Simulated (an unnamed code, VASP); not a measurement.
One calculation of HfS2, two programs

The input INCAR:

```
  PREC = Accurate
  ENCUT = 400
  EDIFF = 1E-6
  ISMEAR = 0
  SIGMA = 0.04
  LREAL = False
  LASPH = True
  NELM = 120
  ALGO = Normal
  ISIF = 2
  LWAVE = False
  LCHARG = True
  LDIPOL = True
  IDIPOL = 3
  DIPOL = 0.5 0.5 0.423
  GGA = PE
  IVDW = 12
  LELF = True
  LVHAR = True
  LVACPOTAV = True
  NBANDS = 43
  GGA_COMPAT = False
  NELMDL = -8
```

File KPOINTS:

```
Automatic mesh
0
Gamma
  6 6 1
```

The input POSCAR:

```
HfS2
1.0
    0.0000000000      6.3396550183      0.0000000000
   -5.4903022971     -3.1698275091      0.0000000000
    0.0000000000      0.0000000000     21.0800000000
S Hf
6 3
Direct
    0.6666670000      0.6666670000      0.3547785385
    0.3339639198      1.0000847159      0.3547809366
    1.0005533269      0.3339989568      0.3547842799
    0.3334487155      0.3330827039      0.4909873981
    1.0001330729      0.6671981892      0.4909919505
    0.6675541763      1.0004772393      0.4909886046
    0.3337225660      0.6669137662      0.4231596862
    0.0003848905      0.0002475621      0.4226254899
    0.6670392464      0.3335851056      0.4226253128
```

Input for the unnamed code:

```yaml
crystal:
  lattice:
    - [0.0, 6.3396550183, 0.0]
    - [-5.4903022971, -3.1698275091, 0.0]
    - [0.0, 0.0, 21.08]
  atoms:
    - { symbol: S, position: [0.666667, 0.666667, 0.3547785385] }
    - { symbol: S, position: [0.3339639198, 1.0000847159, 0.3547809366] }
    - { symbol: S, position: [1.0005533269, 0.3339989568, 0.3547842799] }
    - { symbol: Hf, position: [0.333722566, 0.6669137662, 0.4231596862] }
    - { symbol: Hf, position: [0.0003848905, 0.0002475621, 0.4226254899] }
    - { symbol: Hf, position: [0.6670392464, 0.3335851056, 0.4226253128] }
    - { symbol: S, position: [0.3334487155, 0.3330827039, 0.4909873981] }
    - { symbol: S, position: [1.0001330729, 0.6671981892, 0.4909919505] }
    - { symbol: S, position: [0.6675541763, 1.0004772393, 0.4909886046] }
basis:
  ecutwfc: 420
kpoints:
  mp_grid: { grid: [6, 6, 1] }
hamiltonian:
  xc: pbe
  dispersion: d3bj
  pseudopotentials: { kind: paw, paw: { folder: soft_1 } }
scf:
  occupations: { method: gaussian, width: 0.04 }
  n_extra_bands: 9
  max_iter: 160
output:
  forces: true
  eigenvalues: true
  write_density: true
  write_potential: true
  elf: true
  volumetric_format: npy
efield:
  axis: 3
  dipole_correction: true
```

Alike in both runs: task single point; functional PBE; dispersion D3(BJ); k mesh 6 × 6 × 1; occupations gaussian, width 0.04 eV; no spin polarisation.

|  | VASP | unnamed code |
| --- | --- | --- |
| version | VASP 6.6.1 | unnamed code |
| potentials or method | VASP PAW PBE potentials, release 64 (S, Hf_pv), cutoff 400 eV | scalar-relativistic, plane waves, PAW |
| valence electrons in the cell | 66 | 114 |

```csv
,VASP,unnamed code,unnamed code less VASP
gap on the k mesh at the Fermi level (eV),1.37,1.35,-0.013
least direct gap on the mesh (eV),1.86,1.85,-0.006
rms of the force components (eV/Å),0.029,0.014,-0.0141
```

VASP's potentials hold 66 valence electrons a cell and the unnamed code's 114, so a difference there can come from the potentials and not from the codes.

Neither program's run includes spin-orbit coupling.

Cost of the runs:

|  | unnamed code | VASP |
| --- | --- | --- |
| wall time | 60 s | not given |
| run on | 4 threads | 1 core |
| processor | Arm Neoverse N1 | Intel Xeon 8259CL |
| launch command | `dft run input.yaml --threads 4 --pin off --max-ram 10240MiB --backend cpu --events-out ev --progress --plain --runs-dir out` | `mpirun -np 1 vasp_std > vasp.out` |

Each run was timed once on a shared host, so it is rough. A run may also have computed things that aren't shown. The unnamed code was a development build.
